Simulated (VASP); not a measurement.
Wanted: the native input for a VASP 6.6.1 run.

```yaml
Task: single point
Functional: r2SCAN0
Potentials_or_basis: VASP PAW PBE potentials, release 64 (Pb_d, Te)
Cutoff: 520 eV
k_mesh: 4 × 4 × 4
Occupations: fermi-dirac, width 0.05 eV
Spin: non-collinear spin, zero start, spin-orbit coupling
Starting_moments: "[[0.0, 0.0, 0.0], [0.0, 0.0, 0.0]] μB"
Dipole_correction: no
Grid_for_exact_exchange_PRECFOCK: Normal
Further_INCAR_settings: ALGO = Normal; EDIFF = 1e-06; NBANDS = 32
Share_of_exact_exchange: 0.25
```

Crystal: TePb.

```
Pb Te
1.0
     4.00229    0.00000    0.00000
     0.00000    4.00229    0.00000
     0.00000    0.00000    4.00229
Pb Te
1 1
Cartesian
  0.0000 0.0000 0.0000
  2.0011 2.0011 2.0011
```

The input as run:

POSCAR

```
TePb
1.0
    4.0022870000      0.0000000000      0.0000000000
    0.0000000000      4.0022870000      0.0000000000
    0.0000000000      0.0000000000      4.0022870000
Pb Te
1 1
Direct
    0.0000000000      0.0000000000      0.0000000000
    0.5000000000      0.5000000000      0.5000000000
```

INCAR.step1

```
SYSTEM = TePb
  ALGO = Normal
  EDIFF = 1E-5
  ENCUT = 520
  GGA = PE
  GGA_COMPAT = .FALSE.
  ISIF = 2
  ISMEAR = -1
  KPAR = 2
  LASPH = .TRUE.
  LORBIT = 11
  LORBMOM = .TRUE.
  LREAL = .FALSE.
  LSORBIT = .TRUE.
  LWAVE = .TRUE.
  MAGMOM = 0 0 0 0 0 0
  NBANDS = 32
  NELM = 150
  PREC = Accurate
  SIGMA = 0.05
```

INCAR.step2

```
SYSTEM = TePb
  AEXX = 0.25
  ALGO = Normal
  EDIFF = 1E-6
  ENCUT = 520
  GGA_COMPAT = .FALSE.
  ISIF = 2
  ISMEAR = -1
  ISTART = 1
  KPAR = 2
  LASPH = .TRUE.
  LCHARG = .TRUE.
  LHFCALC = .TRUE.
  LMIXTAU = .TRUE.
  LORBIT = 11
  LORBMOM = .TRUE.
  LREAL = .FALSE.
  LSORBIT = .TRUE.
  LVHAR = .TRUE.
  LWAVE = .FALSE.
  MAGMOM = 0 0 0 0 0 0
  METAGGA = R2SCAN
  NBANDS = 32
  NELM = 150
  PREC = Accurate
  PRECFOCK = Normal
  SIGMA = 0.05
```

KPOINTS

```
k-points
0
G
  4 4 4
  0 0 0
```

Potentials or basis: VASP PAW PBE potentials, release 64 (Pb_d, Te).

Run with:

```console
$ cat potpaw_PBE.64/Pb_d/POTCAR potpaw_PBE.64/Te/POTCAR > POTCAR
$ cp INCAR.step1 INCAR
$ mpirun -np 2 vasp_ncl > vasp.out
$ cp INCAR.step2 INCAR
$ mpirun -np 2 vasp_ncl > vasp.out
```

It gave:

| Quantity | Value |
| --- | --- |
| Pressure | -0.7 GPa |
| Net moment | 0.00 μB per cell |
| Valence electrons inside the program's atomic spheres | Pb 11.80; Te 3.52 |

Caveat: the k points lie up to 0.39 Å⁻¹ apart; the PAW data sets were made with another functional, which shifts forces and pressure a little.

It took 40 min on 2 MPI ranks on Intel(R) Xeon(R) Platinum 8259CL CPU @ 2.50GHz (Skylake/Cascade Lake), on a shared host, peak memory 0.37 GiB a rank.
